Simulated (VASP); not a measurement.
Here is a VASP 6.6.1 calculation.

The input INCAR:

```
SYSTEM = Zr2Si
PREC = Accurate
ENCUT = 520
EDIFF = 1E-6
ISMEAR = 0
SIGMA = 0.1
LREAL = .False.
LASPH = .True.
NELM = 60
ALGO = Normal
ISIF = 2
LWAVE = .False.
LCHARG = .True.
GGA = PE
LELF = .True.
LVHAR = .True.
NBANDS = 21
```

The input KPOINTS:

```
Automatic mesh
0
Gamma
  6 6 6
  0 0 0
```

Contents of POSCAR:

```
Zr2Si
1.0
    1.8810481772      1.0860236715      5.3075092207
   -1.8810481772      1.0860236715      5.3075092207
    0.0000000000     -2.1720473429      5.3075092207
Zr Si
2 1
Direct
    0.7594789887      0.7594789887      0.7594789887
    0.2405210113      0.2405210113      0.2405210113
    0.0000000000      0.0000000000      0.0000000000
```

Potentials or basis: VASP PAW PBE potentials, release 64 (Zr_sv, Si).

Launch:

```sh
$ cat potpaw_PBE.64/Zr_sv/POTCAR potpaw_PBE.64/Si/POTCAR > POTCAR
$ mpirun -np 1 vasp_std > vasp.out
```

Q: Estimate the band gap on the k mesh.

A: Zero (band 14 reaches 8.38 eV, above the bottom of band 15 at 7.87 eV).

Q: Estimate the pressure.

A: 0.2 GPa.

Forces on the atoms (eV/Å):
```
Zr   0.000  0.000  0.002
Zr   0.000  0.000 -0.002
Si   0.000  0.000  0.000
```

The PBE single point behind this (3 atoms in its input) took 2.2 min of wall time on one MPI rank of Intel Xeon Platinum 8259CL (Skylake/Cascade Lake). The host was shared, so the time is rough.
